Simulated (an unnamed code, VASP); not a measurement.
## SiNi in VASP and in the unnamed code

The input INCAR:

```
PREC = Accurate ; ENCUT = 600
EDIFF = 1E-6 ; ISMEAR = 1
SIGMA = 0.1 ; LREAL = False
LASPH = True ; NELM = 120
ALGO = Normal ; ISIF = 2
LWAVE = False ; LCHARG = True
GGA = PS ; LELF = True
LVHAR = True ; NBANDS = 70
GGA_COMPAT = False
```

KPOINTS

```
Automatic mesh
0
Gamma
  4 4 4
```

The input POSCAR:

```
SiNi
1.0
    0.0000000000      3.3970617449      5.5985038578
    5.1384089436      0.0000000000      5.5985038578
    5.1384089436      3.3970617449      0.0000000000
Si Ni
8 8
Direct
    0.2574661397      0.3283717863      0.4925338603
    0.7574661397      0.8283717863      0.9925338603
    0.2425338603      0.1716282137      0.0074661397
    0.7425338603      0.6716282137      0.5074661397
    0.1716282137      0.7425338603      0.5783717863
    0.6716282137      0.2425338603      0.0783717863
    0.3283717863      0.7574661397      0.9216282137
    0.8283717863      0.2574661397      0.4216282137
    0.2150833354      0.4734900666      0.0349166646
    0.7150833354      0.9734900666      0.5349166646
    0.2849166646      0.0265099334      0.4650833354
    0.7849166646      0.5265099334      0.9650833354
    0.0265099334      0.7849166646      0.2234900666
    0.5265099334      0.2849166646      0.7234900666
    0.4734900666      0.7150833354      0.2765099334
    0.9734900666      0.2150833354      0.7765099334
```

Input for the unnamed code:

```yaml
crystal:
  lattice:
    - [0.0, 3.3970617449, 5.5985038578]
    - [5.1384089436, 0.0, 5.5985038578]
    - [5.1384089436, 3.3970617449, 0.0]
  atoms:
    - { symbol: Si, position: [0.2574661397, 0.3283717863, 0.4925338603] }
    - { symbol: Si, position: [0.7574661397, 0.8283717863, 0.9925338603] }
    - { symbol: Si, position: [0.2425338603, 0.1716282137, 0.0074661397] }
    - { symbol: Si, position: [0.7425338603, 0.6716282137, 0.5074661397] }
    - { symbol: Si, position: [0.1716282137, 0.7425338603, 0.5783717863] }
    - { symbol: Si, position: [0.6716282137, 0.2425338603, 0.0783717863] }
    - { symbol: Si, position: [0.3283717863, 0.7574661397, 0.9216282137] }
    - { symbol: Si, position: [0.8283717863, 0.2574661397, 0.4216282137] }
    - { symbol: Ni, position: [0.2150833354, 0.4734900666, 0.0349166646] }
    - { symbol: Ni, position: [0.7150833354, 0.9734900666, 0.5349166646] }
    - { symbol: Ni, position: [0.2849166646, 0.0265099334, 0.4650833354] }
    - { symbol: Ni, position: [0.7849166646, 0.5265099334, 0.9650833354] }
    - { symbol: Ni, position: [0.0265099334, 0.7849166646, 0.2234900666] }
    - { symbol: Ni, position: [0.5265099334, 0.2849166646, 0.7234900666] }
    - { symbol: Ni, position: [0.4734900666, 0.7150833354, 0.2765099334] }
    - { symbol: Ni, position: [0.9734900666, 0.2150833354, 0.7765099334] }
basis:
  ecutwfc: 420
  xc_grid: 2
hamiltonian:
  xc: pbesol
  pseudopotentials: { kind: paw, paw: { folder: soft_1 } }
kpoints:
  mp_grid: { grid: [4, 4, 4] }
scf:
  occupations: { method: methfessel_paxton, width: 0.1 }
  max_iter: 120
output:
  forces: true
  stress: true
```

Alike in both runs: task single point; functional PBEsol; k mesh 4 × 4 × 4; occupations methfessel-paxton of order 1, width 0.1 eV; no spin polarisation.

|  | VASP | unnamed code |
| --- | --- | --- |
| version | VASP 6.6.1 | unnamed code |
| potentials or method | VASP PAW PBE potentials, release 64 (Si, Ni) | plane-wave PAW DFT |
| plane-wave cutoff (eV) | 600 | 420 |
| valence electrons in the cell | 112 | 176 |

The unnamed code gave:

- pressure (GPa): -6.0
- traceless stress, the component that is largest in VASP (GPa): -0.17
- rms of the force components (eV/Å): 0.026

Q: Estimate VASP's values.

A: Pressure (GPa): -5.9; traceless stress, the component that is largest in VASP (GPa): -0.31; rms of the force components (eV/Å): 0.024.

VASP's potentials were made for PBE, not for PBEsol, and the unnamed code warns of the same on its side. Atom by atom the forces differ by 0.006 eV/Å (rms over components). The functional is the same, so the differences come from potentials, cutoffs and numerics. VASP's potentials hold 112 valence electrons a cell and the unnamed code's 176, so a difference there can come from the potentials and not from the codes.

Cost of the runs:

- unnamed code: 4 s of wall time on 4 threads of an Intel Xeon Platinum 8488C (Sapphire Rapids), started by `dft run input.yaml --threads 4 --pin off --max-ram 9420MiB --backend cpu --events-out ev --progress --plain --runs-dir out`.

Each run was timed once on a shared host, so it is rough. A run may also have computed things that aren't shown. The unnamed code was a development build. These times show the scale of the cost.
